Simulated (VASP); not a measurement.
# AlZn2Ga3O8 (P1) in VASP: a series of runs, part 2 of 2

VASP 6.6.1. The steps go on from the part before.

## (3) Relaxation of volume and atoms at fixed shape, PBEsol

INCAR

```
PREC = Accurate
ENCUT = 700
EDIFF = 1E-7
ISMEAR = -1
SIGMA = 0.05
LREAL = Auto
LASPH = True
NELM = 120
ALGO = Normal
ISIF = 8
LWAVE = False
LCHARG = False
GGA = PS
IBRION = 2
NSW = 100
EDIFFG = -0.03
ISYM = -1
GGA_COMPAT = False
NELMIN = 4
```

KPOINTS

```
explicit points
1
Reciprocal
  0.25000000   0.25000000   0.25000000 1
```

POSCAR

```
AlZn2Ga3O8
1.0
    8.2777140000      0.0000000000      0.0000000000
    0.0000000000      8.2777140000      0.0000000000
    0.0000000000      0.0000000000      8.2777140000
Zn Al O Ga
8 4 32 12
Direct
    0.8752930000      0.3756750000      0.3771930000
    0.3792110000      0.8784740000      0.3776250000
    0.3762570000      0.3738010000      0.8750600000
    0.1248630000      0.1216020000      0.1251800000
    0.8759550000      0.8771700000      0.8761550000
    0.6225300000      0.6248710000      0.1244550000
    0.6283890000      0.1269790000      0.6250650000
    0.1235630000      0.6276510000      0.6255200000
    0.4971060000      0.0022010000      0.0024940000
    0.7518080000      0.0020860000      0.2485650000
    0.2533820000      0.7502760000      0.0015340000
    0.9954340000      0.9959520000      0.4984170000
    0.5178820000      0.0106640000      0.2375630000
    0.7352810000      0.2434920000      0.2350650000
    0.5143650000      0.2375190000      0.0122830000
    0.7351250000      0.0080150000      0.0142540000
    0.0107210000      0.5110830000      0.2366860000
    0.2364420000      0.7368350000      0.2336820000
    0.0091260000      0.7354750000      0.0105980000
    0.2377000000      0.5116380000      0.0116920000
    0.0127700000      0.0096820000      0.7370480000
    0.2402010000      0.2409090000      0.7353470000
    0.0143330000      0.2351290000      0.5144510000
    0.2356180000      0.0132140000      0.5132320000
    0.2601210000      0.2646720000      0.2651680000
    0.4897660000      0.4886780000      0.2592780000
    0.4832850000      0.2579190000      0.4857810000
    0.2564680000      0.4907360000      0.4888740000
    0.5127290000      0.5123210000      0.7397820000
    0.7379760000      0.7380950000      0.7380310000
    0.5126600000      0.7353020000      0.5118200000
    0.7442910000      0.5157450000      0.5161480000
    0.7592460000      0.7606510000      0.2615610000
    0.9864950000      0.9880370000      0.2681840000
    0.9905060000      0.7620470000      0.4890900000
    0.7634630000      0.9848340000      0.4881300000
    0.7630300000      0.2631700000      0.7657750000
    0.9898540000      0.4878630000      0.7580910000
    0.9885850000      0.2636710000      0.9867390000
    0.7621300000      0.4925810000      0.9892710000
    0.2652360000      0.7612910000      0.7621630000
    0.4924640000      0.9904330000      0.7599920000
    0.4888540000      0.7640940000      0.9829410000
    0.2599900000      0.9871160000      0.9893580000
    0.7518770000      0.2511400000      0.0013560000
    0.0008160000      0.4989930000      0.0010960000
    0.5014360000      0.4997820000      0.5035400000
    0.2519910000      0.2534970000      0.5008370000
    0.2500480000      0.4970400000      0.2514340000
    0.4977760000      0.2525310000      0.2493600000
    0.7543500000      0.7511340000      0.4998110000
    0.2563200000      0.9982640000      0.7494210000
    0.7493990000      0.5049070000      0.7524700000
    0.9965620000      0.7505010000      0.2440650000
    0.0009000000      0.2472850000      0.7507690000
    0.5028450000      0.7479360000      0.7475250000
```

Potentials or basis: VASP PAW PBE potentials, release 64 (Zn, Al, O, Ga_d).

Run with:

```
cat potpaw_PBE.64/Zn/POTCAR potpaw_PBE.64/Al/POTCAR potpaw_PBE.64/O/POTCAR potpaw_PBE.64/Ga_d/POTCAR > POTCAR
mpirun -np 1 vasp_std > vasp.out
```

Run time: 1.8 h. Hardware: 1 thread of Intel Xeon Platinum 8488C (Sapphire Rapids), shared host; peak memory 0.98 GiB.

Results (log left out):

* Free energy: -351.2370 eV
* Relaxed volume: 10.16 Å³/atom
* Relaxed cell: a = 8.286 Å, b = 8.286 Å, c = 8.286 Å, α = 90.00°, β = 90.00°, γ = 90.00°
* Space group after relaxing (to 0.1 Å): P1 (No. 1)
* Energy gained by relaxing: 17.7 meV/atom
* Ionic steps: 14
* Pressure after relaxing: 0.0 GPa
* Largest force after relaxing: 0.024 eV/Å
* Band gap on the k mesh: 3.94 eV

Forces in eV/Å, atoms in the order of the input:
```
Zn  -0.005  0.010  0.010
Zn   0.010  0.003  0.012
Zn   0.002 -0.003 -0.005
Zn  -0.003  0.002 -0.001
Zn   0.004  0.004  0.004
Zn  -0.001 -0.009  0.002
Zn   0.002  0.003 -0.005
Zn   0.001 -0.004 -0.007
Al   0.008 -0.008 -0.002
Al  -0.002 -0.004 -0.005
Al  -0.004 -0.002  0.002
Al  -0.006  0.002  0.000
O    0.000  0.001  0.015
O    0.014  0.006  0.002
O    0.000  0.000  0.005
O    0.012  0.003 -0.002
O    0.016  0.001 -0.018
O    0.011  0.007  0.001
O    0.003  0.006 -0.004
O    0.008 -0.007  0.000
O   -0.012  0.009  0.007
O   -0.008  0.013 -0.005
O   -0.016  0.012 -0.004
O   -0.004  0.014 -0.001
O    0.008 -0.001  0.003
O    0.006  0.004 -0.010
O    0.002  0.003  0.000
O    0.000  0.003  0.003
O   -0.010 -0.020  0.008
O   -0.008 -0.011 -0.002
O   -0.005 -0.005  0.007
O    0.006 -0.018  0.003
O    0.002  0.003  0.002
O    0.003  0.003 -0.004
O   -0.002  0.017  0.004
O    0.003  0.009  0.002
O    0.000 -0.001 -0.013
O   -0.008  0.002 -0.016
O   -0.001  0.003 -0.019
O   -0.004 -0.005 -0.017
O    0.005 -0.008  0.017
O   -0.010 -0.015  0.004
O   -0.012 -0.009  0.001
O   -0.016 -0.009  0.013
Ga  -0.005 -0.010 -0.014
Ga   0.002  0.000 -0.002
Ga   0.003 -0.002  0.007
Ga  -0.008  0.011  0.003
Ga  -0.001 -0.005  0.000
Ga   0.006  0.000  0.001
Ga   0.004  0.002  0.007
Ga  -0.007 -0.002  0.011
Ga  -0.001  0.011  0.000
Ga   0.009 -0.001  0.008
Ga   0.007  0.003 -0.011
Ga   0.000 -0.011  0.004
```

Stress tensor (GPa, compression positive):
```
-0.02 -0.56 -0.60
-0.56  0.06 -0.21
-0.60 -0.21  0.02
```

The path:
```csv
step,energy change (eV),largest force (eV/Å),pressure (GPa),volume (Å³)
1,0.0000,1.4311,1.37,567.19
2,-0.7170,0.7374,-1.82,574.31
3,-0.7292,0.5983,-1.51,573.48
4,-0.9178,0.3237,0.71,567.19
5,-0.9183,0.3205,0.83,566.82
6,-0.9654,0.1729,-0.26,569.61
7,-0.9655,0.1800,-0.31,569.72
8,-0.9801,0.1154,0.01,568.87
9,-0.9805,0.1179,0.07,568.69
10,-0.9856,0.0559,0.02,568.81
11,-0.9859,0.0691,0.00,568.85
12,-0.9881,0.0434,-0.01,568.89
13,-0.9883,0.0469,-0.02,568.91
14,-0.9896,0.0240,0.02,568.80
```

Final structure:
```
Zn Al O Ga
1.0
     8.28551    0.00000    0.00000
     0.00000    8.28551    0.00000
     0.00000    0.00000    8.28551
Zn Al O Ga
8 4 32 12
Cartesian
  7.2515 3.0864 3.0918
  3.1071 7.2655 3.0863
  3.1090 3.0952 7.2687
  1.0416 1.0012 1.0386
  7.2532 7.2683 7.2668
  5.1805 5.2163 1.0373
  5.1869 1.0061 5.1794
  1.0407 5.2164 5.1831
  4.1473 8.2672 0.0233
  6.2157 0.0008 2.0719
  2.0907 6.2331 0.0097
  8.2746 0.0077 4.1277
  4.2875 0.0612 1.9460
  6.1301 1.9132 1.9856
  4.2208 1.9031 0.0845
  6.0823 0.0548 0.1436
  0.0932 4.2558 1.9780
  1.9944 6.1457 1.9216
  0.1651 6.1575 0.0791
  2.0080 4.3048 0.0778
  0.0739 0.0737 6.0588
  1.9770 1.9645 6.1229
  0.0788 1.9201 4.2161
  1.9211 0.0679 4.2188
  2.1662 2.1659 2.1527
  4.0661 4.0426 2.1602
  4.0453 2.1480 4.0522
  2.1586 4.0572 4.0476
  4.2397 4.2385 6.1312
  6.1269 6.1317 6.1269
  4.2333 6.1402 4.2465
  6.1330 4.2482 4.2251
  6.3082 6.3751 2.1510
  8.1446 8.2293 2.1999
  8.2121 6.3775 4.0527
  6.3441 8.2236 4.0014
  6.3041 2.1574 6.3146
  8.2009 4.0484 6.2993
  8.2027 2.1554 8.1922
  6.3121 4.0512 8.2071
  2.1613 6.3044 6.3757
  4.0674 8.2053 6.3778
  4.0131 6.3529 8.2278
  2.2143 8.1532 8.2270
  6.2138 2.0502 0.0077
  0.0181 4.1574 8.2789
  4.1456 4.1451 4.1451
  2.0613 2.0590 4.1340
  2.0826 4.1587 2.0615
  4.1466 2.0482 2.0690
  6.2211 6.2387 4.1384
  2.0687 8.2751 6.2234
  6.2205 4.1453 6.2168
  0.0101 6.2488 2.0613
  8.2799 2.0570 6.2049
  4.1465 6.2231 6.2393
```

Levels at points of the mesh, in eV from the valence-band top:
| k point | band 225 | band 226 | band 227 | band 228 | band 229 | band 230 | band 231 | band 232 |
| --- | --- | --- | --- | --- | --- | --- | --- | --- |
| (0.25, 0.25, 0.25) | -0.08 | -0.05 | -0.03 | 0.00 | 3.94 | 5.53 | 5.61 | 5.81 |

Caveat: the PAW data sets were made with another functional, which shifts forces and pressure a little; a shifted mesh leaves out Γ, where band edges can lie.
